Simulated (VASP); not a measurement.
Here is a VASP 6.6.1 calculation.

File INCAR:

```
SYSTEM = Hf8AlO16
PREC     = Accurate       ! precision mode
ENCUT    = 520            ! plane-wave cutoff, eV
EDIFF    = 1E-6           ! SCF threshold, eV
ISMEAR   = -1             ! smearing method
SIGMA    = 0.01           ! smearing width, eV
LREAL    = .False.        ! projectors in reciprocal space
LASPH    = .True.         ! aspherical terms in the spheres
NELM     = 120            ! most SCF steps
ALGO     = Normal         ! electronic algorithm
ISIF     = 2              ! what is computed and relaxed
LWAVE    = .False.        ! write WAVECAR
LCHARG   = .False.        ! write CHGCAR
GGA      = PE             ! functional
NBANDS   = 108            ! bands
NELECT   = 178.0        
GGA_COMPAT= .False.
```

Contents of KPOINTS:

```
Automatic mesh
0
Gamma
  1 1 1
  0 0 0
```

Contents of POSCAR:

```
Hf8AlO16
1.0
    0.0000000000      5.0697034800      5.1017273300
    5.2943205200      0.0000000000      5.1017273300
    5.2943205200      5.0697034800      0.0000000000
Hf O Al
8 16 1
Direct
    0.2121310224      0.0136926889      0.0412386283
    0.7169154900      0.5387210005      0.5358778982
    0.2722602930      0.4954581182      0.9729665778
    0.7997767537      0.9560616949      0.4851632878
    0.2134062306      0.0220205028      0.4989679771
    0.6933797945      0.5681341171     -0.0332751132
    0.2799208652      0.4710336160      0.4764947743
    0.7464324022      1.0143300649      0.9598224180
    0.0318906659      0.3882774187     -0.0231856203
    0.5233293000      0.8478800077      0.5401676128
    0.4178153443      0.4595651409      0.6656563068
    0.9002550795      0.9482210130      0.1705406823
    0.0849718517      0.3913760287      0.3265778589
    0.5993800066      0.9042538617      0.8449498303
    0.3359882841      0.6531925705      0.1023570765
    0.8299905005      0.1677584325      0.6047306876
    0.1597782728      0.8072071580      0.4269580149
    0.6324983375      0.3645504405      0.9006090781
    0.3929327245      0.0972332209      0.1352015166
    0.8938117591      0.6004954641      0.6309411245
    0.1969296469      0.1718603488      0.7024184152
    0.7132470949      0.6223783824      0.2217669585
    0.0678955938      0.8023051663      0.8346642932
    0.6129303472      0.2962503479      0.3176643155
    0.9004571855      0.3173576051      0.2728512779
```

Potentials or basis: VASP PAW PBE potentials, release 64 (Hf_pv, O, Al).

Run with:

```sh
$ cat potpaw_PBE.64/Hf_pv/POTCAR potpaw_PBE.64/O/POTCAR potpaw_PBE.64/Al/POTCAR > POTCAR
$ mpirun -np 1 vasp_gam > vasp.out
```

(1) Estimate the largest force.

Answers

(1) 0.120 eV/Å.

Caveat: the k points lie up to 1.06 Å⁻¹ apart, too coarse for converged energies, forces and pressures; the cell carries a net charge on a neutralising background, which shifts energy and pressure.

Timing: the PBE single point behind this (25 atoms in its input) took 80 s on one MPI rank of Intel Xeon (Emerald Rapids). The host was shared, so the time is rough.
